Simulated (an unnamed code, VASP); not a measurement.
## One calculation of TaOF, two programs

Contents of INCAR:

```
PREC = Accurate
ENCUT = 600
EDIFF = 1E-6
ISMEAR = 0
SIGMA = 0.1
LREAL = False
LASPH = True
NELM = 100
ALGO = Normal
ISIF = 3
LWAVE = False
LCHARG = False
GGA = PE
IBRION = 2
NSW = 100
EDIFFG = -0.01
```

KPOINTS

```
regular mesh
0
Gamma
  12 12 16
```

POSCAR

```
TaOF
1.0
    3.5997924465      0.0000000000      0.0000000000
   -1.7998962232      3.1175117070      0.0000000000
    0.0000000000      0.0000000000      2.8503841203
Ta O F
1 1 1
Direct
    0.0000000000      0.0000000000      0.5000000000
    0.6666666667      0.3333333333      0.5000000000
    0.3333333333      0.6666666667      0.0000000000
```

Input for the unnamed code:

```yaml
crystal:
  lattice:
    - [3.5997924465, 0.0, 0.0]
    - [-1.7998962232, 3.117511707, 0.0]
    - [0.0, 0.0, 2.8503841203]
  atoms:
    - { symbol: Ta, position: [0.0, 0.0, 0.5] }
    - { symbol: O, position: [0.6666666667, 0.3333333333, 0.5] }
    - { symbol: F, position: [0.3333333333, 0.6666666667, 0.0] }
basis:
  ecutwfc: 420
kpoints:
  mp_grid: { grid: [12, 12, 16] }
hamiltonian:
  xc: pbe
scf:
  occupations: { method: gaussian, width: 0.1 }
output:
  forces: true
  stress: true
  eigenvalues: true
relax:
  adjacent_minimum: "off"
  f_tol: 0.01
  max_steps: 80
  cell: { stress_tol: 0.05 }
```

Change from the starting cell: species swapped into the TaBeB type (P-6m2, No. 187).

Alike in both runs: task relaxation of cell and atoms; functional PBE; k mesh 12 × 12 × 16; occupations gaussian, width 0.1 eV; no spin polarisation.

```csv
,VASP,unnamed code
version,VASP 6.6.1,unnamed code
potentials or method,"VASP PAW PBE potentials, release 64 (Ta_pv, O, F)","scalar-relativistic, plane waves, PAW"
plane-wave cutoff (eV),600,420
valence electrons in the cell,24,26
```

```tsv
	VASP	unnamed code	unnamed code less VASP
gap on the k mesh at the Fermi level, each at its own relaxed structure (eV)	none	none	-
relaxed volume (Å³/atom)	10.78	10.79	+0.002
relaxed length of the cell vector where the two differ most in proportion (Å)	2.895	2.897	+0.0025
```

A gap of «none» marks a metal or a gap that the smearing closes. VASP's potentials hold 24 valence electrons a cell and the unnamed code's 26, so a difference there can come from the potentials and not from the codes.

Neither program's run includes spin-orbit coupling.

Run times:

|  | unnamed code | VASP |
| --- | --- | --- |
| wall time | 39 s | not given |
| run on | 1 thread | 1 core |
| processor | Intel Xeon 6975P-C (Granite Rapids) | virtual AMD Turin |
| launch command | `dft run input.yaml --threads 1 --pin off --max-ram 2560MiB --backend cpu --events-out ev --progress --plain --runs-dir out` | `mpirun -np 1 vasp_std > vasp.out` |

Each run was timed once on a shared host, so it is rough. The unnamed code's time covers its whole relaxation, of 7 steps. The unnamed code was a development build. These times show the scale of the cost.
